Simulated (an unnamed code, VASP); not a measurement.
# AlO2: VASP beside the unnamed code

The input INCAR:

```
SYSTEM = AlO2
PREC = Accurate
ENCUT = 520
EDIFF = 1E-6
ISMEAR = 0
SIGMA = 0.1
LREAL = .False.
LASPH = .True.
NELM = 150
ALGO = Normal
ISIF = 2
LWAVE = .False.
LCHARG = .False.
ISPIN = 2
MAGMOM = 0 1 1
LORBIT = 11
GGA = PE
NBANDS = 18
```

File KPOINTS:

```
Automatic mesh
0
Gamma
  6 6 6
  0 0 0
```

File POSCAR:

```
AlO2
1.0
    1.3047563200      0.7533014100      6.1704618300
   -1.3047563200      0.7533014100      6.1704618300
    0.0000000000     -1.5066028300      6.1704618300
Al O
1 2
Direct
    0.0000000000      0.0000000000      0.0000000000
    0.6012399800      0.6012399800      0.6012399800
    0.3987600200      0.3987600200      0.3987600200
```

Input for the unnamed code:

```yaml
crystal:
  lattice:
    - [1.30475632, 0.75330141, 6.17046183]
    - [-1.30475632, 0.75330141, 6.17046183]
    - [0.0, -1.50660283, 6.17046183]
  atoms:
    - { symbol: Al, position: [0.0, 0.0, 0.0] }
    - { symbol: O, position: [0.60123998, 0.60123998, 0.60123998], spin: 1.0 }
    - { symbol: O, position: [0.39876002, 0.39876002, 0.39876002], spin: 1.0 }
basis:
  ecutwfc: 420
kpoints:
  mp_grid: { grid: [6, 6, 6] }
hamiltonian:
  xc: pbe
scf:
  occupations: { method: gaussian, width: 0.1 }
  lower_state_search: "off"
output:
  forces: true
  stress: true
  eigenvalues: true
  populations: true
magnetization:
  spin_polarized: true
```

Change from the starting cell: species swapped into the VS2 type (R-3m, No. 166).

Alike in both runs: task single point; functional PBE; k mesh 6 × 6 × 6; occupations gaussian, width 0.1 eV; collinear spin.

|  | VASP | unnamed code |
| --- | --- | --- |
| version | VASP 6.6.1 | unnamed code |
| potentials or method | VASP PAW PBE potentials, release 64 (Al, O) | scalar-relativistic, plane waves, PAW |
| plane-wave cutoff (eV) | 520 | 420 |
| valence electrons in the cell | 15 | 15 |

The unnamed code gave:

* gap on the k mesh at the Fermi level (eV): none
* pressure (GPa): 4.9
* traceless stress, the component that is largest in VASP (GPa): -27.28
* rms of the force components (eV/Å): 0.988
* net moment per atom (μB): 0.16
* size of the moment on the site where the two differ most (μB): 0.21

**Question.** Which values does VASP return?

**Answer.** gap on the k mesh at the Fermi level (eV): none; pressure (GPa): 5.1; traceless stress, the component that is largest in VASP (GPa): -27.39; rms of the force components (eV/Å): 0.978; net moment per atom (μB): 0.16; size of the moment on the site where the two differ most (μB): 0.20.

Site moments also hang on the region over which each program counts them. Atom by atom the forces differ by 0.009 eV/Å (rms over components). A gap of «none» marks a metal or a gap that the smearing closes.

The k mesh is coarse, so the values compare programs but aren't converged.

How long it took:

|  | VASP | unnamed code |
| --- | --- | --- |
| wall time | not given | 5 s |
| run on | 1 core | 1 thread |
| processor | Intel Xeon Platinum 8259CL (Skylake/Cascade Lake) | Arm Neoverse V1 |
| launch command | `mpirun -np 1 vasp_std > vasp.out` | `dft run input.yaml --threads 1 --pin off --max-ram 2048MiB --backend cpu --events-out ev --progress --plain --runs-dir out` |

Each time is that of a single run on a shared host, so it is rough. A run may also have computed things that aren't shown. The unnamed code was a development build. These times show the scale of the cost.
